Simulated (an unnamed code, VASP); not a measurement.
## CdS in VASP and in the unnamed code

Contents of INCAR:

```
PREC = Accurate ; ENCUT = 600
EDIFF = 1E-6 ; ISMEAR = -1
SIGMA = 0.02 ; LREAL = F
LASPH = T ; NELM = 100
ALGO = Normal ; ISIF = 3
LWAVE = F ; LCHARG = F
GGA = CA ; IBRION = 2
NSW = 80 ; EDIFFG = -0.01
```

The input KPOINTS:

```
Automatic mesh
0
Gamma
  8 8 8
```

POSCAR

```
CdS
1.0
    0.0000000000      2.9165000000      2.9165000000
    2.9165000000      0.0000000000      2.9165000000
    2.9165000000      2.9165000000      0.0000000000
Cd S
1 1
Direct
    0.0000000000      0.0000000000      0.0000000000
    0.2500000000      0.2500000000      0.2500000000
```

Input for the unnamed code:

```yaml
crystal:
  lattice:
    - [0.0, 2.9165, 2.9165]
    - [2.9165, 0.0, 2.9165]
    - [2.9165, 2.9165, 0.0]
  atoms:
    - { symbol: Cd, position: [0.0, 0.0, 0.0] }
    - { symbol: S, position: [0.25, 0.25, 0.25] }
  symmetry: { tolerance: 0.0003 }
hamiltonian:
  xc: lda
  pseudopotentials: { kind: paw, paw: { folder: soft_1 } }
basis:
  ecutwfc: 420
magnetization:
  spin_polarized: false
scf:
  occupations: { method: fermi_dirac, width: 0.02 }
kpoints:
  mp_grid: { grid: [8, 8, 8], shift: [0, 0, 0] }
output:
  forces: true
  stress: true
  eigenvalues: true
relax:
  max_steps: 60
  cell: {}
```

Alike in both runs: task relaxation of cell and atoms; functional LDA; k mesh 8 × 8 × 8; occupations fermi-dirac, width 0.02 eV; no spin polarisation.

|  | VASP | unnamed code |
| --- | --- | --- |
| version | VASP 6.6.1 | unnamed code |
| potentials or method | VASP PAW LDA potentials, release 64 (Cd, S), cutoff 600 eV | PAW plane waves |
| valence electrons in the cell | 18 | 26 |

```tsv
	VASP	unnamed code	unnamed code less VASP
gap on the k mesh at the Fermi level, each at its own relaxed structure (eV)	0.96	0.95	-0.015
relaxed volume (Å³/atom)	24.02	23.85	-0.173
relaxed cell length with the largest relative difference (Å)	4.081	4.071	-0.0098
```

LDA's correlation is that of Perdew and Zunger in VASP and of Perdew and Wang (1992) in the unnamed code. VASP's potentials hold 18 valence electrons a cell and the unnamed code's 26, so a difference there can come from the potentials and not from the codes.

Time and hardware:

- unnamed code: 4.7 s of wall time on 2 threads of an Intel Xeon Platinum 8488C (Sapphire Rapids), started by `dft run input.yaml --threads 2 --pin off --max-ram 5632MiB --backend cpu --events-out ev --progress --plain --runs-dir out`.

Each time is that of a single run on a host shared with other jobs, which can slow it. The unnamed code's time covers its whole relaxation, of 3 steps. The unnamed code was a development build. These times show the scale of the cost.
